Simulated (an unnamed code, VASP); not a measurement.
## Two plane-wave programs on Tl2Sn2H5

```
CELL_PARAMETERS angstrom
4.48905 0.00000 0.00000
0.00000 4.48905 0.00000
0.00000 0.00000 7.30535
ATOMIC_POSITIONS crystal
Tl 0.00000 0.00000 0.00000
Tl 0.00000 0.00000 0.50000
Sn 0.50000 0.50000 0.22137
Sn 0.50000 0.50000 0.77863
H 0.50000 0.00000 0.24706
H 0.50000 0.00000 0.75294
H 0.50000 0.50000 0.50000
H 0.00000 0.50000 0.24706
H 0.00000 0.50000 0.75294
```

Change from the starting cell: species swapped into the K2Bi2O5 type (P4/mmm, No. 123).

Alike in both runs: functional PBE; k mesh 4 × 4 × 4; occupations gaussian, width 0.1 eV; no spin polarisation.

The unnamed code relaxed the structure, and its values are those at the end. VASP's run is a single point on that final structure, the one shown.

|  | VASP | unnamed code |
| --- | --- | --- |
| version | VASP 6.6.1 | unnamed code |
| potentials or method | VASP PAW PBE potentials, release 64 (Tl_d, Sn_d, H) | scalar-relativistic, plane waves, PAW |
| plane-wave cutoff (eV) | 520 | 420 |
| valence electrons in the cell | 59 | 59 |

VASP gave:

| Property | Result |
| --- | --- |
| gap on the k mesh at the Fermi level (eV) | none |
| pressure (GPa) | -0.2 |

Task: Which values does the unnamed code return?

Result: gap on the k mesh at the Fermi level (eV): none; pressure (GPa): -0.1.

A gap of «none» marks a metal or a gap that the smearing closes. The functional is the same, so the differences come from potentials, cutoffs and numerics.

Neither program's run includes spin-orbit coupling.

Cost of the runs:

- unnamed code: 34 s of wall time on 1 thread of an Arm Neoverse V1, started by `dft run input.yaml --threads 1 --pin off --max-ram 2560MiB --backend cpu --events-out ev --progress --plain --runs-dir out`.

Each time is that of a single run on a shared host, so it is rough. The unnamed code's time covers its whole relaxation, of 5 steps. The unnamed code was a development build.
